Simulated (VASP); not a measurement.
Set up this calculation in VASP 6.6.1, as the native input.

```
Task                   : single point
Functional             : PBE
Potentials or basis    : VASP PAW PBE potentials, release 64 (Ba_sv, F)
Cutoff                 : 520 eV
k mesh                 : 2 × 4 × 4
Occupations            : fermi-dirac, width 0.1 eV
Spin                   : no spin polarisation
Dipole correction      : no
Further INCAR settings : ALGO = Normal; EDIFF = 1e-07; NBANDS = 33
```

The structure of BaF2 lies in POSCAR:

```
BaF2
1.0
   -3.1321080000      6.2566140000      3.1575960000
    3.1431740000      0.0029920000      3.1626770000
    3.1346410000      3.1238100000      0.0115260000
Ba F
2 4
Direct
    0.9948885401      0.0309871195      0.9840946530
    0.4944435337      0.5108208886      0.0176644189
    0.1151118741      0.3375431221      0.2874664297
    0.6482761148      0.8542528891      0.1903494961
    0.3551896889      0.1673691343      0.6996310438
    0.8468388259      0.6751325779      0.7089046228
```

These files were run (other wordings do the same):

INCAR

```
  PREC = Accurate
  ENCUT = 520
  EDIFF = 1E-7
  ISMEAR = -1
  SIGMA = 0.1
  LREAL = F
  LASPH = T
  NELM = 100
  ALGO = Normal
  ISIF = 2
  LWAVE = F
  LCHARG = T
  GGA = PE
  LELF = T
  LVHAR = T
  NBANDS = 33
```

KPOINTS

```
Automatic mesh
0
Gamma
  2 4 4
```

Potentials or basis: VASP PAW PBE potentials, release 64 (Ba_sv, F).

Run with:

```bash
$ cat potpaw_PBE.64/Ba_sv/POTCAR potpaw_PBE.64/F/POTCAR > POTCAR
$ mpirun -np 1 vasp_std > vasp.out
```

It gave:

| Quantity | Value |
| --- | --- |
| Pressure | 2.7 GPa |
| Largest force | 1.275 eV/Å |
| Band gap on the k mesh | 6.12 eV, indirect (least direct gap 6.13 eV) |

Caveat: the k points lie up to 0.43 Å⁻¹ apart; spin-orbit coupling is left out, which moves the levels of the heavy elements; forces of over 1 eV/Å act on the atoms, so gaps and moduli don't describe the material at rest.

Wall time 83 s on 1 thread of Intel(R) Xeon(R) Platinum 8488C (Sapphire Rapids), on a shared host, peak memory 0.29 GiB.
